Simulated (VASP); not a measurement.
Input of a VASP 6.6.1 run:

File INCAR:

```
SYSTEM = Fe
  ALGO = Normal
  EDIFF = 1E-8
  ENCUT = 520
  GGA = PS
  ISIF = 2
  ISMEAR = -1
  LASPH = .True.
  LCHARG = .False.
  LEFG = .True.
  LREAL = .False.
  LWAVE = .False.
  NBANDS = 15
  NELM = 60
  PREC = Accurate
  SIGMA = 0.08
```

The input KPOINTS:

```
k-points
0
Gamma
  17 17 10
  0 0 0
```

POSCAR

```
Fe
1.0
    2.4341575853      0.0000000000      0.0000000000
   -1.2170787927      2.1080423057      0.0000000000
    0.0000000000      0.0000000000      3.7266764359
Fe
2
Direct
    0.3333333333      0.6666666667      0.2500000000
    0.6666666667      0.3333333333      0.7500000000
```

Potentials or basis: VASP PAW PBE potentials, release 64 (Fe).

Run with:

```sh
$ cat potpaw_PBE.64/Fe/POTCAR > POTCAR
$ mpirun -np 1 vasp_std > vasp.out
```

Task: What does it give for the band gap on the k mesh?

Result: Zero (band 8 reaches 8.32 eV, above the bottom of band 9 at 6.34 eV).

Task: Estimate the pressure.

Result: 9.3 GPa.

Electric field gradients, principal values (V/Å²):
```
atom  least  middle  greatest (by size)
1 Fe  8.129   8.129             -16.258
2 Fe  8.129   8.129             -16.258
```

Caveat: the cell differs from its parent crystal (zz strain of -3 %); without QUAD_EFG the Cq values of the log hold for a quadrupole moment of 1 mb, not for the nuclei; the PAW data sets were made with another functional, which shifts forces and pressure a little; the run has no spin polarisation. Spin polarisation is off, so any magnetic state and its effect on volume and gap are missing.

Timing: the VASP run behind this (2 atoms in its input) took 49 s on one MPI rank of Intel Xeon 6975P-C. The host was shared with other jobs, which can slow a run.
